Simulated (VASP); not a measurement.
# TaN (Fm-3m) in VASP: single point with LDA

Aim: the single point of TaN with LDA.

Program: VASP 6.6.1. These are calculated values, not measurements. Logs are shortened: lines on timing, memory, paths and dates and some standing lists are left out, and cuts for length are marked.

## (1) The cell of the first run

It takes space group Fm-3m (No. 225, cubic). Conventional cell: a = 4.358 Å, b = 4.358 Å, c = 4.358 Å, α = 90.00°, β = 90.00°, γ = 90.00°. Within 2.9 Å of Ta (site symmetry m-3m) lie 6 N at 2.18 Å. Within 2.9 Å of N (site symmetry m-3m) lie 6 Ta at 2.18 Å.

## (2) Single point, LDA, non-collinear spin, zero start, spin-orbit coupling

The input, INCAR:

```
PREC     = Accurate       # precision mode
ENCUT    = 700            # plane-wave cutoff, eV
EDIFF    = 1E-6           # SCF threshold, eV
ISMEAR   = 0              # smearing method
SIGMA    = 0.05           # smearing width, eV
LREAL    = False          # projectors in reciprocal space
LASPH    = True           # aspherical terms in the spheres
NELM     = 200            # most SCF steps
ALGO     = Normal         # electronic algorithm
ISIF     = 2              # what is computed and relaxed
LWAVE    = False          # write WAVECAR
LCHARG   = False          # write CHGCAR
LNONCOLLINEAR= True           # non-collinear magnetism
MAGMOM   = 0 0 0 0 0 0    # initial moments
LORBIT   = 11             # projections on sites
LSORBIT  = True           # spin-orbit coupling
GGA_COMPAT= False        
LORBMOM  = True         
LMAXMIX  = 4              # l up to which the mixer works
GGA      = CA             # functional
NBANDS   = 30             # bands
```

The input, KPOINTS:

```
Automatic mesh
0
Gamma
  10 10 10
```

The input, POSCAR:

```
TaN
1.0
    0.0000000000      2.1790013101      2.1790013101
    2.1790013101      0.0000000000      2.1790013101
    2.1790013101      2.1790013101      0.0000000000
Ta N
1 1
Direct
    0.5000000000      0.5000000000      0.5000000000
    0.0000000000      0.0000000000      0.0000000000
```

Potentials or basis: VASP PAW LDA potentials, release 64 (Ta_sv_GW, N).

Run with:

```
> cat potpaw_LDA.64/Ta_sv_GW/POTCAR potpaw_LDA.64/N/POTCAR > POTCAR
> mpirun -np 1 vasp_ncl > vasp.out
```

OUTCAR:

```text
PREC = Accurate
   ENCUT = 700
   EDIFF = 1E-6
   ISMEAR = 0
   LREAL = False
   LASPH = True
   NELM = 200
   ISIF = 2
   LNONCOLLINEAR = True
   LORBIT = 11
   LSORBIT = True
   GGA = CA

 ion  position               nearest neighbor table
   1  0.500  0.500  0.500-   2 2.18   2 2.18   2 2.18   2 2.18   2 2.18   2 2.18
   2  0.000  0.000  0.000-   1 2.18   1 2.18   1 2.18   1 2.18   1 2.18   1 2.18

  LATTYP: Found a face centered cubic cell.
 ALAT       =     4.3580026202

  Lattice vectors:

 A1 = (   0.0000000000,   2.1790013101,   2.1790013101)
 A2 = (   2.1790013101,   0.0000000000,   2.1790013101)
 A3 = (   2.1790013101,   2.1790013101,   0.0000000000)

Analysis of symmetry for initial positions (statically):
=====================================================================
 Subroutine PRICEL returns:
 Original cell was already a primitive cell.

 Routine SETGRP: Setting up the symmetry group for a
 face centered cubic supercell.

 Subroutine GETGRP returns: Found 48 space group operations
 (whereof 48 operations were pure point group operations)
 out of a pool of 48 trial point group operations.

The static configuration has the point symmetry O_h .

Analysis of symmetry for dynamics (positions and initial velocities):
=====================================================================
 Subroutine PRICEL returns:
 Original cell was already a primitive cell.

 Routine SETGRP: Setting up the symmetry group for a
 face centered cubic supercell.

 Subroutine GETGRP returns: Found 48 space group operations
 (whereof 48 operations were pure point group operations)
 out of a pool of 48 trial point group operations.

The dynamic configuration has the point symmetry O_h .

Analysis of structural, dynamic, and magnetic symmetry:
=====================================================================
 Subroutine PRICEL returns:
 Original cell was already a primitive cell.

 Routine SETGRP: Setting up the symmetry group for a
 face centered cubic supercell.

 Subroutine GETGRP returns: Found 48 space group operations
 (whereof 48 operations were pure point group operations)
 out of a pool of 48 trial point group operations.

The overall configuration has the point symmetry O_h .

 Subroutine INISYM returns: Found 48 space group operations
 (whereof 48 operations are pure point group operations),
 and found     1 'primitive' translations

----------------------------------------------------------------------------------------

                                     Primitive cell

  volume of cell :      20.6920

  direct lattice vectors                    reciprocal lattice vectors
     0.000000000  2.179001310  2.179001310    -0.229462918  0.229462918  0.229462918
     2.179001310  0.000000000  2.179001310     0.229462918 -0.229462918  0.229462918
     2.179001310  2.179001310  0.000000000     0.229462918  0.229462918 -0.229462918

  length of vectors
     3.081573205  3.081573205  3.081573205     0.397441433  0.397441433  0.397441433

  position of ions in fractional coordinates (direct lattice)
     0.500000000  0.500000000  0.500000000
     0.000000000  0.000000000  0.000000000

  ion indices of the primitive-cell ions
   primitive index   ion index
                 1           1
                 2           2

----------------------------------------------------------------------------------------

 KPOINTS: Automatic mesh

Automatic generation of k-mesh.
 Grid dimensions read from file:
 generate k-points for:   10   10   10

 Generating k-lattice:

  Cartesian coordinates                     Fractional coordinates (reciprocal lattice)
    -0.022946292  0.022946292  0.022946292     0.100000000  0.000000000  0.000000000
     0.022946292 -0.022946292  0.022946292     0.000000000  0.100000000  0.000000000
     0.022946292  0.022946292 -0.022946292     0.000000000  0.000000000  0.100000000

  Length of vectors
     0.039744143  0.039744143  0.039744143

  Shift w.r.t. Gamma in fractional coordinates (k-lattice)
     0.000000000  0.000000000  0.000000000

 Subroutine IBZKPT returns following result:
 ===========================================

 Found     47 irreducible k-points:

[... 63 lines left out ...]
   IMIX   =      4    mixing-type and parameters
     AMIX     =   0.40;   BMIX     =  1.00
     AMIX_MAG =   1.60;   BMIX_MAG =  1.00
  volume/ion in A,a.u.               =      10.35        69.82
  Fermi-wavevector in a.u.,A,eV,Ry     =   1.562781  2.953228 33.229306  2.442285
  Thomas-Fermi vector in A             =   2.665649
   LORBIT       =     11    0 simple, 1 ext, 2 COOP (PROOUT), +10 PAW based schemes
   GGA     = CA    functional components
   LHFCALC =     F    Hartree Fock is set to
   AEXX    =    0.0000 exact exchange contribution
   IVDW    =     0    specifies the selected vdW correction
   LEPSILON=     F    determine dielectric tensor
   LRPA    =     F    only Hartree local field effects (RPA)
 Gauss-broadening in eV      SIGMA  =   0.05
  energy-cutoff  :      700.00
  volume of cell :       20.69
 maximum number of plane-waves:      1786
   NGX = 13   NGY = 13   NGZ = 13

 number of electron      18.0000000 magnetization       0.0000000     -0.0000000     -0.0000000

 number of electron      18.0000000 magnetization      -0.0000000     -0.0000000     -0.0000000

 number of electron      18.0000000 magnetization       0.0000000      0.0000000      0.0000000

 Free energy of the ion-electron system (eV)
  ---------------------------------------------------
  ext. energy  EPLUGINS =         0.00000000
  ---------------------------------------------------
  free energy    TOTEN  =       -28.09258844 eV

  energy without entropy =      -28.09125639  energy(sigma->0) =      -28.09192242

 E-fermi :  13.9198     XC(G=0): -14.2220

 val. band max:       13.8480792710   @ k =  -0.3000   0.4000   0.2000
 cond. band min:      13.9384403809   @ k =  -0.3000   0.3000   0.1000
 fundamental gap:      0.0903611099
 Fermi energy:        13.9197690021

 k-point     1 :       0.0000    0.0000    0.0000
  band No.  band energies     occupation
      1     -55.1704      1.00000
      2     -55.1704      1.00000
      3     -27.2052      1.00000
      4     -27.2052      1.00000
      5     -19.1091      1.00000
      6     -19.1091      1.00000
[... 781 lines left out ...]
     29      24.8258      0.00000
     30      24.8258      0.00000

 [... further k-points ...]

------------------------ aborting loop because EDIFF is reached ----------------------------------------

  FORCE on cell =-STRESS in cart. coord.  units (eV):
  Direction    XX          YY          ZZ          XY          YZ          ZX
  --------------------------------------------------------------------------------------
  -------------------------------------------------------------------------------------
  Total       -0.1462685     -0.1462685     -0.1462685     -0.0000000     -0.0000000      0.0000000
  in kB      -11.3255438    -11.3255438    -11.3255438     -0.0000000     -0.0000000      0.0000000
  external PRESSURE =     -11.3255438 kB  Pullay stress =       0.0000000 kB

 VOLUME and BASIS-vectors are now :
 -----------------------------------------------------------------------------
  energy-cutoff  :      700.00
  volume of cell :       20.69
      direct lattice vectors                 reciprocal lattice vectors
     0.000000000  2.179001310  2.179001310    -0.229462918  0.229462918  0.229462918
     2.179001310  0.000000000  2.179001310     0.229462918 -0.229462918  0.229462918
     2.179001310  2.179001310  0.000000000     0.229462918  0.229462918 -0.229462918

 POSITION                                       TOTAL-FORCE (eV/Angst)
 -----------------------------------------------------------------------------------
      2.17900      2.17900      2.17900        -0.000000      0.000000     -0.000000
      0.00000      0.00000      0.00000         0.000000     -0.000000      0.000000
 -----------------------------------------------------------------------------------
    total drift:                                0.000000      0.000000      0.000000

  FREE ENERGIE OF THE ION-ELECTRON SYSTEM (eV)
  ---------------------------------------------------
  free  energy   TOTEN  =       -28.0925884426 eV

  energy  without entropy=      -28.0912563904  energy(sigma->0) =      -28.09192242

 orbital moment (x)

 # of ion     p       d       f       tot
 ------------------------------------------------
  1         0.000   0.000  -0.000   0.000
  2         0.000   0.000   0.000   0.000
 ------------------------------------------------
            0.000   0.000  -0.000   0.000

 orbital moment (y)

 # of ion     p       d       f       tot
 ------------------------------------------------
  1         0.000   0.000   0.000   0.000
  2        -0.000   0.000   0.000  -0.000
 ------------------------------------------------
           -0.000   0.000   0.000   0.000

 orbital moment (z)

 # of ion     p       d       f       tot
 ------------------------------------------------
  1         0.000  -0.000   0.000  -0.000
  2         0.000   0.000   0.000   0.000
 ------------------------------------------------
            0.000  -0.000   0.000  -0.000

 Spin-Orbit-Coupling matrix elements

 Ion:    1  E_soc:     -2.8177313
 l=   1
     0.0000000    -0.4510677    -0.4510677
    -0.4510677     0.0000000    -0.4510677
    -0.4510677    -0.4510677     0.0000000
 l=   2
     0.0000000    -0.0051830     0.0000000    -0.0051830    -0.0133323
    -0.0051830     0.0000000    -0.0099992    -0.0051830    -0.0033331
     0.0000000    -0.0099992     0.0000000    -0.0099992     0.0000000
    -0.0051830    -0.0051830    -0.0099992     0.0000000    -0.0033331
    -0.0133323    -0.0033331     0.0000000    -0.0033331     0.0000000
 l=   3
     0.0000000     0.0000027     0.0000000     0.0000000     0.0000000    -0.0000028    -0.0000479
     0.0000027     0.0000000     0.0000046     0.0000000     0.0000046     0.0000073     0.0000027
     0.0000000     0.0000046     0.0000000    -0.0000320     0.0000017    -0.0000114     0.0000000
     0.0000000     0.0000000    -0.0000320     0.0000000    -0.0000320     0.0000000     0.0000000
     0.0000000     0.0000046     0.0000017    -0.0000320     0.0000000    -0.0000114     0.0000000
    -0.0000028     0.0000073    -0.0000114     0.0000000    -0.0000114     0.0000000    -0.0000028
    -0.0000479     0.0000027     0.0000000     0.0000000     0.0000000    -0.0000028     0.0000000

 Ion:    2  E_soc:     -0.0004583
 l=   1
     0.0000000    -0.0000764    -0.0000764
    -0.0000764     0.0000000    -0.0000764
    -0.0000764    -0.0000764     0.0000000
 l=   2
     0.0000000     0.0000000     0.0000000     0.0000000     0.0000000
     0.0000000     0.0000000     0.0000000     0.0000000     0.0000000
     0.0000000     0.0000000     0.0000000     0.0000000     0.0000000
     0.0000000     0.0000000     0.0000000     0.0000000     0.0000000
     0.0000000     0.0000000     0.0000000     0.0000000     0.0000000
 l=   3
     0.0000000     0.0000000     0.0000000     0.0000000     0.0000000     0.0000000     0.0000000
     0.0000000     0.0000000     0.0000000     0.0000000     0.0000000     0.0000000     0.0000000
     0.0000000     0.0000000     0.0000000     0.0000000     0.0000000     0.0000000     0.0000000
     0.0000000     0.0000000     0.0000000     0.0000000     0.0000000     0.0000000     0.0000000
     0.0000000     0.0000000     0.0000000     0.0000000     0.0000000     0.0000000     0.0000000
     0.0000000     0.0000000     0.0000000     0.0000000     0.0000000     0.0000000     0.0000000
     0.0000000     0.0000000     0.0000000     0.0000000     0.0000000     0.0000000     0.0000000

 total charge

# of ion       s       p       d       f       tot
--------------------------------------------------
    1        3.015   6.046   2.469   0.145  11.675
    2        1.214   2.525   0.000   0.000   3.739
--------------------------------------------------
tot          4.229   8.571   2.469   0.145  15.414

 magnetization (x)

# of ion       s       p       d       f       tot
--------------------------------------------------
    1        0.000  -0.000  -0.000   0.000  -0.000
    2        0.000   0.000   0.000   0.000   0.000
--------------------------------------------------
tot          0.000   0.000  -0.000   0.000  -0.000

 magnetization (y)

# of ion       s       p       d       f       tot
--------------------------------------------------
    1        0.000   0.000  -0.000   0.000  -0.000
    2        0.000   0.000   0.000   0.000   0.000
--------------------------------------------------
tot          0.000   0.000  -0.000   0.000  -0.000

 magnetization (z)

# of ion       s       p       d       f       tot
--------------------------------------------------
    1        0.000   0.000   0.000   0.000   0.000
    2       -0.000   0.000   0.000   0.000   0.000
--------------------------------------------------
tot          0.000   0.000   0.000   0.000   0.000
```

Wall time 85 s (1 thread of AMD EPYC 7R13 (Zen 3), shared host); peak memory 0.22 GiB.

Results:

```yaml
Free_energy: -28.0926 eV
Pressure: -1.1 GPa
Net_moment: 0.00 μB per cell
Valence_electrons_inside_the_program's_atomic_spheres: Ta 11.68; N 3.74
```

Moments on the atoms (μB; x, y, z):
```
Ta  0.00 0.00 0.00
N   0.00 0.00 0.00
```
